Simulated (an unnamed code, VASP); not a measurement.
Two plane-wave programs on BN

```
CELL_PARAMETERS angstrom
1.81300 -1.81300 0.00000
1.81300 0.00000 -1.81300
7.55405 7.10098 7.10098
ATOMIC_POSITIONS crystal
B 0.66146 0.66146 0.06247
B 0.92538 0.92538 0.89580
B 0.31425 0.31425 0.22913
B 0.61981 0.61981 0.56247
B 0.96703 0.96703 0.39580
B 0.27260 0.27260 0.72913
N 0.63023 0.63023 0.43747
N 0.97744 0.97744 0.27080
N 0.28301 0.28301 0.60413
N 0.58858 0.58858 0.93747
N 0.93579 0.93579 0.77080
N 0.32466 0.32466 0.10413
```

Alike in both runs: task single point; functional r2SCAN; k mesh 10 × 10 × 2; occupations gaussian, width 0.05 eV; no spin polarisation.

|  | VASP | unnamed code |
| --- | --- | --- |
| version | VASP 6.6.1 | unnamed code |
| potentials or method | VASP PAW PBE potentials, release 64 (B, N) | scalar-relativistic, plane waves, PAW |
| plane-wave cutoff (eV) | 520 | 500 |
| valence electrons in the cell | 48 | 48 |

|  | VASP | unnamed code | unnamed code less VASP |
| --- | --- | --- | --- |
| gap on the k mesh at the Fermi level (eV) | 4.49 | 4.51 | +0.019 |
| least direct gap on the mesh (eV) | 6.32 | 6.34 | +0.018 |
| pressure (GPa) | -4.0 | -5.1 | -1.05 |
| traceless stress, the component that is largest in VASP (GPa) | -10.33 | -10.35 | -0.021 |
| rms of the force components (eV/Å) | 0.499 | 0.502 | +0.0025 |

VASP's potentials were made for PBE, not for r2SCAN. Atom by atom the forces differ by 0.003 eV/Å (rms over components). With one functional, cell and mesh, what is left measures potentials, basis and numerics.

Run times:

|  | VASP | unnamed code |
| --- | --- | --- |
| wall time | not given | 25 s |
| run on | 1 core | 2 threads |
| processor | AMD EPYC 7R13 (Zen 3) | Intel Xeon at 2.5 GHz (Skylake/Cascade Lake) |
| launch command | `mpirun -np 1 vasp_std > vasp.out` | `dft run input.yaml --threads 2 --pin off --max-ram 5120MiB --backend cpu --events-out ev --progress --plain --runs-dir out` |

Each time is that of a single run on a host shared with other jobs, which can slow it. A run may also have computed things that aren't shown. The unnamed code was a development build. These times show the scale of the cost.
